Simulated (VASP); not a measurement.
# Rh (Fm-3m) in VASP: single point with LDA

Aim: the single point of Rh with LDA.

Program: VASP 6.6.1. These are calculated values, not measurements. Logs are shortened: lines on timing, memory, paths and dates and some standing lists are left out, and cuts for length are marked.

### Step 1. The cell of the first run

The structure is cubic, space group Fm-3m (No. 225). Conventional cell: a = 3.754 Å, b = 3.754 Å, c = 3.754 Å, α = 90.00°, β = 90.00°, γ = 90.00°. Rh (site symmetry m-3m) has 12 Rh at 2.65 Å within 3.5 Å.

### Step 2. Single point, LDA

The input, INCAR:

```
SYSTEM = Rh
PREC = Accurate
ENCUT = 500
EDIFF = 1E-6
ISMEAR = 0
SIGMA = 0.1
LREAL = .False.
LASPH = .True.
NELM = 120
ALGO = Normal
ISIF = 2
LWAVE = .False.
LCHARG = .True.
LELF = .True.
LVHAR = .True.
NBANDS = 14
GGA_COMPAT = .False.
```

The input, KPOINTS:

```
Automatic mesh
0
Gamma
  18 18 18
  0 0 0
```

The input, POSCAR:

```
Rh
1.0
    0.0000000000      1.8770649738      1.8770649738
    1.8770649738      0.0000000000      1.8770649738
    1.8770649738      1.8770649738      0.0000000000
Rh
1
Direct
    0.0000000000      0.0000000000      0.0000000000
```

Potentials or basis: VASP PAW LDA potentials, release 64 (Rh_pv).

Started as:

```
$ cat potpaw_LDA.64/Rh_pv/POTCAR > POTCAR
$ mpirun -np 1 vasp_std > vasp.out
```

OUTCAR:

```text
SYSTEM = Rh
   PREC = Accurate
   ENCUT = 500
   EDIFF = 1E-6
   ISMEAR = 0
   LREAL = .False.
   LASPH = .True.
   NELM = 120
   ISIF = 2

 ion  position               nearest neighbor table
   1  0.000  0.000  0.000-

  LATTYP: Found a face centered cubic cell.
 ALAT       =     3.7541299476

  Lattice vectors:

 A1 = (   0.0000000000,   1.8770649738,   1.8770649738)
 A2 = (   1.8770649738,   0.0000000000,   1.8770649738)
 A3 = (   1.8770649738,   1.8770649738,   0.0000000000)

Analysis of symmetry for initial positions (statically):
=====================================================================
 Subroutine PRICEL returns:
 Original cell was already a primitive cell.

 Routine SETGRP: Setting up the symmetry group for a
 face centered cubic supercell.

 Subroutine GETGRP returns: Found 48 space group operations
 (whereof 48 operations were pure point group operations)
 out of a pool of 48 trial point group operations.

The static configuration has the point symmetry O_h .

Analysis of symmetry for dynamics (positions and initial velocities):
=====================================================================
 Subroutine PRICEL returns:
 Original cell was already a primitive cell.

 Routine SETGRP: Setting up the symmetry group for a
 face centered cubic supercell.

 Subroutine GETGRP returns: Found 48 space group operations
 (whereof 48 operations were pure point group operations)
 out of a pool of 48 trial point group operations.

The dynamic configuration has the point symmetry O_h .

 Subroutine INISYM returns: Found 48 space group operations
 (whereof 48 operations are pure point group operations),
 and found     1 'primitive' translations

----------------------------------------------------------------------------------------

                                     Primitive cell

  volume of cell :      13.2272

  direct lattice vectors                    reciprocal lattice vectors
     0.000000000  1.877064974  1.877064974    -0.266373305  0.266373305  0.266373305
     1.877064974  0.000000000  1.877064974     0.266373305 -0.266373305  0.266373305
     1.877064974  1.877064974  0.000000000     0.266373305  0.266373305 -0.266373305

  length of vectors
     2.654570743  2.654570743  2.654570743     0.461372097  0.461372097  0.461372097

  position of ions in fractional coordinates (direct lattice)
     0.000000000  0.000000000  0.000000000

  ion indices of the primitive-cell ions
   primitive index   ion index
                 1           1

----------------------------------------------------------------------------------------

 KPOINTS: Automatic mesh

Automatic generation of k-mesh.
 Grid dimensions read from file:
 generate k-points for:   18   18   18

 Generating k-lattice:

  Cartesian coordinates                     Fractional coordinates (reciprocal lattice)
    -0.014798517  0.014798517  0.014798517     0.055555556  0.000000000  0.000000000
     0.014798517 -0.014798517  0.014798517     0.000000000  0.055555556  0.000000000
     0.014798517  0.014798517 -0.014798517     0.000000000  0.000000000  0.055555556

  Length of vectors
     0.025631783  0.025631783  0.025631783

  Shift w.r.t. Gamma in fractional coordinates (k-lattice)
     0.000000000  0.000000000  0.000000000

 Subroutine IBZKPT returns following result:
 ===========================================

 Found    195 irreducible k-points:

 Following reciprocal coordinates:
            Coordinates               Weight
  0.000000  0.000000  0.000000      1.000000
  0.055556  0.000000  0.000000      8.000000
  0.111111  0.000000  0.000000      8.000000
  0.166667  0.000000  0.000000      8.000000
  0.222222  0.000000  0.000000      8.000000
  0.277778  0.000000  0.000000      8.000000
[... 16 lines left out ...]
 -0.277778  0.055556  0.000000     24.000000
 -0.222222  0.055556  0.000000     24.000000
 [... further k-points ...]
   k-points           NKPTS =    195   k-points in BZ     NKDIM =    195   number of bands    NBANDS=     14
   number of dos      NEDOS =    301   number of ions     NIONS =      1
   total plane-waves  NPLWV =   8000
   dimension x,y,z NGX =    20 NGY =   20 NGZ =   20
   dimension x,y,z NGXF=    40 NGYF=   40 NGZF=   40
   ions per type =               1
   NGX,Y,Z   is equivalent  to a cutoff of  12.53, 12.53, 12.53 a.u.
   NGXF,Y,Z  is equivalent  to a cutoff of  25.05, 25.05, 25.05 a.u.
 SYSTEM =  Rh
   PREC   = accura    normal or accurate (medium, high low for compatibility)
   ISTART =      0    job   : 0-new  1-cont  2-samecut
   ICHARG =      2    charge: 1-file 2-atom 10-const
   ISPIN  =      1    spin polarized calculation?
   LNONCOLLINEAR =      F non collinear calculations
   LSORBIT =      F    spin-orbit coupling
   LASPH  =      T    aspherical Exc in radial PAW
   ENCUT  =  500.0 eV  36.75 Ry    6.06 a.u.   4.84  4.84  4.84*2*pi/ulx,y,z
   NELM   =    120;   NELMIN=  2; NELMDL= -5     # of ELM steps
   EDIFF  = 0.1E-05   stopping-criterion for ELM
   LREAL  =      F    real-space projection
   EDIFFG = 0.1E-04   stopping-criterion for IOM
   NSW    =      0    number of steps for IOM
   IBRION =     -1    ionic relax: 0-MD 1-quasi-New 2-CG
   NFREE  =      0    steps in history (QN), initial steepest desc. (CG)
   ISIF   =      2    stress and relaxation
   ISYM   =      2    0-nonsym 1-usesym 2-fastsym
   POTIM  = 0.5000    time-step for ionic-motion
   TEBEG  =    0.0;   TEEND  =   0.0 temperature during run
   PSTRESS=    0.0 pullay stress
   NELECT =      15.0000    total number of electrons
   NUPDOWN=      -1.0000    fix difference up-down
   EMIN   =  10.00;   EMAX   =-10.00  energy-range for DOS
   EFERMI =   0.00;   METHOD = LEGACY
   ISMEAR =     0;   SIGMA  =   0.10  broadening in eV -4-tet -1-fermi 0-gaus
   EFERMI_NEDOS =   21; number of points for ismear=-14 and -15
   IALGO  =     38    algorithm
   IMIX   =      4    mixing-type and parameters
     AMIX     =   0.40;   BMIX     =  1.00
     AMIX_MAG =   1.60;   BMIX_MAG =  1.00
  volume/ion in A,a.u.               =      13.23        89.26
  Fermi-wavevector in a.u.,A,eV,Ry     =   1.707193  3.226127 39.654286  2.914508
  Thomas-Fermi vector in A             =   2.786090
   LORBIT       =      0    0 simple, 1 ext, 2 COOP (PROOUT), +10 PAW based schemes
   GGA     = CA    functional components
   LHFCALC =     F    Hartree Fock is set to
   AEXX    =    0.0000 exact exchange contribution
   IVDW    =     0    specifies the selected vdW correction
   LEPSILON=     F    determine dielectric tensor
   LRPA    =     F    only Hartree local field effects (RPA)
 non-spin polarized calculation
 Gauss-broadening in eV      SIGMA  =   0.10
  energy-cutoff  :      500.00
  volume of cell :       13.23
 maximum number of plane-waves:       347
   NGX =  9   NGY =  9   NGZ =  9

 number of electron      15.0000002 magnetization

 Free energy of the ion-electron system (eV)
  ---------------------------------------------------
  ext. energy  EPLUGINS =         0.00000000
  ---------------------------------------------------
  free energy    TOTEN  =        -8.68684020 eV

  energy without entropy =       -8.68050400  energy(sigma->0) =       -8.68367210

 E-fermi :  12.4485     XC(G=0): -14.6000

 val. band max:       12.4405501563   @ k =   0.5000   0.2222   0.1111
 cond. band min:      12.4490820181   @ k =  -0.4444   0.3333   0.1667
 fundamental gap:      0.0085318618
 Fermi energy:        12.4484686677

 k-point     1 :       0.0000    0.0000    0.0000
  band No.  band energies     occupation
      1     -33.7961      2.00000
      2     -33.7961      2.00000
      3     -33.7961      2.00000
      4       4.1238      2.00000
      5       9.1366      2.00000
      6       9.1366      2.00000
      7       9.1366      2.00000
      8      11.3944      2.00000
      9      11.3944      2.00000
     10      28.3510      0.00000
     11      32.6705      0.00000
     12      33.9790      0.00000
     13      33.9790      0.00000
     14      33.9790      0.00000

 k-point     2 :       0.0556    0.0000    0.0000
  band No.  band energies     occupation
      1     -33.8229      2.00000
      2     -33.7997      2.00000
      3     -33.7997      2.00000
      4       4.2536      2.00000
      5       9.0770      2.00000
      6       9.1887      2.00000
      7       9.1887      2.00000
      8      11.3641      2.00000
      9      11.3641      2.00000
     10      28.5480      0.00000
     11      32.6694      0.00000
     12      33.2901      0.00000
     13      34.1750      0.00000
     14      34.1750      0.00000

 k-point     3 :       0.1111    0.0000    0.0000
  band No.  band energies     occupation
      1     -33.8994      2.00000
      2     -33.8100      2.00000
      3     -33.8100      2.00000
      4       4.6251      2.00000
      5       8.9284      2.00000
      6       9.3248      2.00000
      7       9.3248      2.00000
      8      11.2983      2.00000
      9      11.2983      2.00000
     10      29.0799      0.00000
     11      31.8424      0.00000
     12      32.6730      0.00000
     13      34.7451      0.00000
     14      34.7451      0.00000

 k-point     4 :       0.1667    0.0000    0.0000
  band No.  band energies     occupation
      1     -34.0156      2.00000
      2     -33.8256      2.00000
      3     -33.8256      2.00000
      4       5.1718      2.00000
      5       8.7868      2.00000
      6       9.4782      2.00000
      7       9.4782      2.00000
      8      11.2761      2.00000
      9      11.2761      2.00000
     10      29.7369      0.00000
     11      30.2441      0.00000
     12      32.6721      0.00000
     13      35.6341      0.00000
     14      35.6341      0.00000

 k-point     5 :       0.2222    0.0000    0.0000
  band No.  band energies     occupation
      1     -34.1565      2.00000
      2     -33.8447      2.00000
      3     -33.8447      2.00000
      4       5.7363      2.00000
      5       8.8382      2.00000
      6       9.5442      2.00000
      7       9.5442      2.00000
      8      11.4111      2.00000
      9      11.4111      2.00000
     10      28.5966      0.00000
     11      30.1618      0.00000
[... 276 lines left out ...]
 k-point    22 :      -0.3333    0.0556    0.0000
  band No.  band energies     occupation
      1     -34.4772      2.00000
      2     -33.9177      2.00000
      3     -33.8835      2.00000
      4       6.2148      2.00000
      5       9.2366      2.00000
      6       9.3504      2.00000
      7      10.3829      2.00000
      8      12.0714      2.00000
      9      12.9576      0.00000
     10      24.6375      0.00000
     11      29.0737      0.00000
     12      32.6718      0.00000
     13      34.5757      0.00000
     14      36.5615      0.00000

 k-point    23 :      -0.2778    0.0556    0.0000
  band No.  band energies     occupation
      1     -34.3507      2.00000
      2     -33.9007      2.00000
      3     -33.8633      2.00000
      4       6.2308      2.00000
      5       9.2936      2.00000
      6       9.5037      2.00000
      7       9.5275      2.00000
      8      11.5697      2.00000
      9      12.3861      1.62255
     10      26.4298      0.00000
     11      29.8070      0.00000
     12      32.6718      0.00000
     13      35.5002      0.00000
     14      37.8308      0.00000

 k-point    24 :      -0.2222    0.0556    0.0000
  band No.  band energies     occupation
      1     -34.2086      2.00000
      2     -33.8798      2.00000
      3     -33.8426      2.00000
      4       5.9959      2.00000
      5       8.7851      2.00000
      6       9.5590      2.00000
      7       9.6127      2.00000
      8      11.1739      2.00000
      9      11.9069      2.00000
     10      28.1314      0.00000
     11      30.2703      0.00000
     12      32.6719      0.00000
     13      35.7155      0.00000
     14      37.5302      0.00000

 [... further k-points ...]
[... 5 lines left out ...]
  --------------------------------------------------------------------------------------
  -------------------------------------------------------------------------------------
  Total        0.0708706      0.0708706      0.0708706      0.0000000      0.0000000      0.0000000
  in kB        8.5843829      8.5843829      8.5843829      0.0000000      0.0000000      0.0000000
  external PRESSURE =       8.5843829 kB  Pullay stress =       0.0000000 kB

 VOLUME and BASIS-vectors are now :
 -----------------------------------------------------------------------------
  energy-cutoff  :      500.00
  volume of cell :       13.23
      direct lattice vectors                 reciprocal lattice vectors
     0.000000000  1.877064974  1.877064974    -0.266373305  0.266373305  0.266373305
     1.877064974  0.000000000  1.877064974     0.266373305 -0.266373305  0.266373305
     1.877064974  1.877064974  0.000000000     0.266373305  0.266373305 -0.266373305

 POSITION                                       TOTAL-FORCE (eV/Angst)
 -----------------------------------------------------------------------------------
      0.00000      0.00000      0.00000        -0.000000      0.000000      0.000000
 -----------------------------------------------------------------------------------
    total drift:                                0.000000     -0.000000      0.000000

  FREE ENERGIE OF THE ION-ELECTRON SYSTEM (eV)
  ---------------------------------------------------
  free  energy   TOTEN  =        -8.6868401954 eV

  energy  without entropy=       -8.6805039961  energy(sigma->0) =       -8.68367210
```

Wall time 33 s (1 thread of Intel Xeon 8481C, shared host); peak memory 0.14 GiB.

Results:

```
Free energy            : -8.6868 eV
Pressure               : 0.9 GPa
Band gap on the k mesh : zero (an odd number of electrons rules out a gap without spin polarisation)
```

Levels at points of the mesh, in eV from the Fermi level:
```
           k point  band 3  band 4  band 5  band 6  band 7  band 8  band 9  band 10  band 11  band 12
(0.00, 0.00, 0.00)  -46.24   -8.32   -3.31   -3.31   -3.31   -1.05   -1.05    15.90    20.22    21.53
(0.50, 0.00, 0.00)  -46.36   -6.51   -3.39   -3.39    0.61    0.61    0.65     8.98    15.44    20.22
(0.50, 0.50, 0.00)  -46.56   -6.73   -6.36    0.60    1.05    1.05    3.25    12.74    13.43    13.43
```
